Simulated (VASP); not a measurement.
Write the native input for VASP 6.6.1 that does the following.

```
Task                   : single point
Functional             : PBEsol
Potentials or basis    : VASP PAW PBE potentials, release 64 (Cr_pv)
Cutoff                 : 520 eV
k mesh                 : 12 × 12 × 18
Occupations            : fermi-dirac, width 0.1 eV
Spin                   : no spin polarisation
Dipole correction      : no
Further INCAR settings : ALGO = Normal; EDIFF = 1e-06; NBANDS = 25
```

The structure of Cr lies in POSCAR:

```
Cr
1.0
    4.1849578108      0.0000000000      0.0000000000
   -2.0924789054      3.6242797779      0.0000000000
    0.0000000000      0.0000000000      2.2589748583
Cr
3
Direct
    0.0000000000      1.0000000000      0.0000000000
    0.3333333333      0.6666666667      0.5000000000
    0.6666666667      0.3333333333      0.5000000000
```

This isn't the form of Cr at room conditions, which is bcc.

These files were run (other wordings do the same):

INCAR

```
SYSTEM = Cr
PREC = Accurate
ENCUT = 520
EDIFF = 1E-6
ISMEAR = -1
SIGMA = 0.1
LREAL = .FALSE.
LASPH = .TRUE.
NELM = 80
ALGO = Normal
ISIF = 2
LWAVE = .FALSE.
LCHARG = .TRUE.
GGA = PS
LELF = .TRUE.
LVHAR = .TRUE.
NBANDS = 25
```

KPOINTS

```
Automatic mesh
0
G
  12 12 18
  0 0 0
```

Potentials or basis: VASP PAW PBE potentials, release 64 (Cr_pv).

The run is started by

```bash
$ cat potpaw_PBE.64/Cr_pv/POTCAR > POTCAR
$ mpirun -np 1 vasp_std > vasp.out
```

Results of the run:

```json
{
  "Pressure": "-0.3 GPa",
  "Band gap on the k mesh": "zero (bands 18 and 19 overlap by 0.83 eV)"
}
```

Caveat: the PAW data sets were made with another functional, which shifts forces and pressure a little; the run has no spin polarisation.

It took 68 s on 1 thread of AMD EPYC 9R45 96-Core Processor (Zen 5), with other jobs on the host, peak memory 0.21 GiB.
